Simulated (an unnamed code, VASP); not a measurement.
**Ti14Sn in VASP and in the unnamed code**

File INCAR:

```
SYSTEM = Ti14Sn
PREC = Accurate
ENCUT = 400
EDIFF = 1E-6
ISMEAR = 1
SIGMA = 0.1
LREAL = .FALSE.
LASPH = .TRUE.
NELM = 120
ALGO = Normal
ISIF = 2
LWAVE = .FALSE.
LCHARG = .FALSE.
GGA = PS
NBANDS = 104
GGA_COMPAT = .FALSE.
```

File KPOINTS:

```
Automatic mesh
0
G
  4 4 2
  0 0 0
```

The input POSCAR:

```
Ti14Sn
1.0
    5.8787149800      0.0000000600      0.0000000000
   -2.9393575400      5.0911164800      0.0000000000
    0.0000000000      0.0000000000      9.2970418700
Ti Sn
14 1
Direct
    0.1652206800      0.3342795000      0.1164685100
    0.3392986500      0.1593444900      0.8736556300
    0.1711436600      0.8345470600      0.1217246900
    0.3573170800      0.6693100500      0.3647070600
    0.1668787700      0.8232448600      0.6109058300
    0.3301754600      0.6644091600      0.8711392100
    0.6634585000      0.3259839400      0.1220040800
    0.8324581700      0.1408926900      0.3646855500
    0.6755078800      0.3306737000      0.6111217300
    0.8350028300      0.1686730600      0.8713861700
    0.6682287800      0.8298278600      0.1160464700
    0.8304111800      0.6653261200      0.3654591900
    0.6739558400      0.8253946300      0.6232950200
    0.8409939400      0.6566393200      0.8763659700
    0.1772816000      0.3226181700      0.6131435100
```

Input for the unnamed code:

```yaml
crystal:
  lattice:
    - [5.87871498, 6.0e-08, 0.0]
    - [-2.93935754, 5.09111648, 0.0]
    - [0.0, 0.0, 9.29704187]
  atoms:
    - { symbol: Ti, position: [0.16522068, 0.3342795, 0.11646851] }
    - { symbol: Sn, position: [0.1772816, 0.32261817, 0.61314351] }
    - { symbol: Ti, position: [0.33929865, 0.15934449, 0.87365563] }
    - { symbol: Ti, position: [0.17114366, 0.83454706, 0.12172469] }
    - { symbol: Ti, position: [0.35731708, 0.66931005, 0.36470706] }
    - { symbol: Ti, position: [0.16687877, 0.82324486, 0.61090583] }
    - { symbol: Ti, position: [0.33017546, 0.66440916, 0.87113921] }
    - { symbol: Ti, position: [0.6634585, 0.32598394, 0.12200408] }
    - { symbol: Ti, position: [0.83245817, 0.14089269, 0.36468555] }
    - { symbol: Ti, position: [0.67550788, 0.3306737, 0.61112173] }
    - { symbol: Ti, position: [0.83500283, 0.16867306, 0.87138617] }
    - { symbol: Ti, position: [0.66822878, 0.82982786, 0.11604647] }
    - { symbol: Ti, position: [0.83041118, 0.66532612, 0.36545919] }
    - { symbol: Ti, position: [0.67395584, 0.82539463, 0.62329502] }
    - { symbol: Ti, position: [0.84099394, 0.65663932, 0.87636597] }
basis:
  ecutwfc: 420
  xc_grid: 2
hamiltonian:
  xc: pbesol
  pseudopotentials: { kind: paw, paw: { folder: soft_1 } }
kpoints:
  mp_grid: { grid: [4, 4, 2] }
scf:
  occupations: { method: methfessel_paxton, width: 0.1 }
  max_iter: 190
output:
  forces: true
  eigenvalues: true
checkpoint:
  write: "../q0.end.pbesol.run"
  compress: false
  write_wavefunctions: false
  write_every: 100000
```

Alike in both runs: task single point; functional PBEsol; k mesh 4 × 4 × 2; occupations methfessel-paxton of order 1, width 0.1 eV; no spin polarisation.

|  | VASP | unnamed code |
| --- | --- | --- |
| version | VASP 6.6.1 | unnamed code |
| potentials or method | VASP PAW PBE potentials, release 64 (Ti_sv, Sn_d), cutoff 400 eV | plane-wave PAW DFT |
| valence electrons in the cell | 182 | 182 |

```tsv
	VASP	unnamed code	unnamed code less VASP
rms of the force components (eV/Å)	0.029	0.028	-0.0003
```

VASP's potentials were made for PBE, not for PBEsol, and the unnamed code warns of the same on its side. With one functional, cell and mesh, what is left measures potentials, basis and numerics.

Time and hardware:

|  | VASP | unnamed code |
| --- | --- | --- |
| wall time | not given | 4.6 s |
| run on | 1 core | 8 threads |
| processor | Intel Xeon Platinum 8375C (Ice Lake) | Intel Xeon 6975P-C (Granite Rapids) |
| launch command | `mpirun -np 1 vasp_std > vasp.out` | `dft run input.yaml --threads 8 --pin off --max-ram 19783MiB --backend cpu --events-out ev --progress --plain --runs-dir out` |

Each run was timed once on a shared host, so it is rough. A run may also have computed things that aren't shown. The unnamed code was a development build.
